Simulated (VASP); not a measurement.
Wanted: the native input for a VASP 6.6.1 run.

```yaml
Task: single point
Functional: PBE
Potentials_or_basis: VASP PAW PBE potentials, release 64 (Se)
Cutoff: 500 eV
k_mesh: 13 × 13 × 13
Occupations: tetrahedron
Spin: no spin polarisation
Dipole_correction: no
Further_INCAR_settings: ALGO = Normal; EDIFF = 1e-06; NBANDS = 13
```

The structure of Se lies in POSCAR:

```
Se
1.0
    1.6876278960     -0.9743524201      2.7584545463
    0.0000000000      1.9487048402      2.7584545463
   -1.6876278960     -0.9743524201      2.7584545463
Se
2
Direct
    0.2500000000      0.2500000000      0.2500000000
   -0.2500000000     -0.2500000000     -0.2500000000
```

This isn't the form of Se at room conditions, which is trigonal, of chains.

The input as run:

INCAR

```
  ALGO = Normal
  EDIFF = 1E-6
  ENCUT = 500
  GGA = PE
  GGA_COMPAT = F
  ISIF = 2
  ISMEAR = -4
  LASPH = T
  LCHARG = F
  LREAL = F
  LWAVE = F
  NBANDS = 13
  NELM = 120
  PREC = Accurate
  SIGMA = 0.1
```

KPOINTS

```
k-points
0
Gamma
  13 13 13
```

Potentials or basis: VASP PAW PBE potentials, release 64 (Se).

Launch:

```bash
$ cat potpaw_PBE.64/Se/POTCAR > POTCAR
$ mpirun -np 1 vasp_std > vasp.out
```

It gave:

```json
{
 "Pressure": "106.3 GPa",
 "Band gap on the k mesh": "zero (bands 6 and 7 overlap by 4.91 eV)"
}
```

Caveat: the cell stands under pressure; tetrahedron occupations give inexact forces and stress in metals.

It took 53 s on 1 thread of Intel Xeon 8481C (shared host), peak memory 0.2 GiB.
